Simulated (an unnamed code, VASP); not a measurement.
Two plane-wave programs on Si

```
Si
1.0
    -3.18518    3.18518    3.33295
     3.18518   -3.18518    3.33295
     3.18518    3.18518   -3.33295
Si
8
Direct
  0.20448 0.20448 0.20448
  0.50000 0.00000 0.29552
  0.29552 0.50000 0.00000
  0.00000 0.29552 0.50000
  0.79552 0.79552 0.79552
  0.50000 0.00000 0.70448
  0.70448 0.50000 0.00000
  0.00000 0.70448 0.50000
```

Change from the starting cell: strain -0.030 along x and y, +0.015 along z, atoms carried along.

Alike in both runs: task single point; functional LDA; k mesh 8 × 8 × 8; occupations gaussian, width 0.15 eV; no spin polarisation.

|  | VASP | unnamed code |
| --- | --- | --- |
| version | VASP 6.6.1 | unnamed code |
| potentials or method | VASP PAW LDA potentials, release 64 (Si) | scalar-relativistic, plane waves, PAW |
| plane-wave cutoff (eV) | 520 | 420 |
| valence electrons in the cell | 32 | 32 |

|  | VASP | unnamed code | unnamed code less VASP |
| --- | --- | --- | --- |
| gap on the k mesh at the Fermi level (eV) | none | none | - |
| pressure (GPa) | 5.5 | 5.4 | -0.06 |
| traceless stress, the component that is largest in VASP (GPa) | -5.09 | -5.08 | +0.013 |
| rms of the force components (eV/Å) | 0.252 | 0.249 | -0.0033 |

LDA's correlation is that of Perdew and Zunger in VASP and of Perdew and Wang (1992) in the unnamed code. Atom by atom the forces differ by 0.005 eV/Å (rms over components). A gap of «none» marks a metal or a gap that the smearing closes.

Run times:

|  | VASP | unnamed code |
| --- | --- | --- |
| wall time | not given | 31 s |
| run on | 1 core | 2 threads |
| processor | virtual AMD Turin | AMD EPYC (Zen 3) |
| launch command | `mpirun -np 1 vasp_std > vasp.out` | `dft run input.yaml --threads 2 --pin off --max-ram 5120MiB --backend cpu --events-out ev --progress --plain --runs-dir out` |

Each run was timed once on a host shared with other jobs, which can slow it. A run may also have computed things that aren't shown. The unnamed code was a development build.
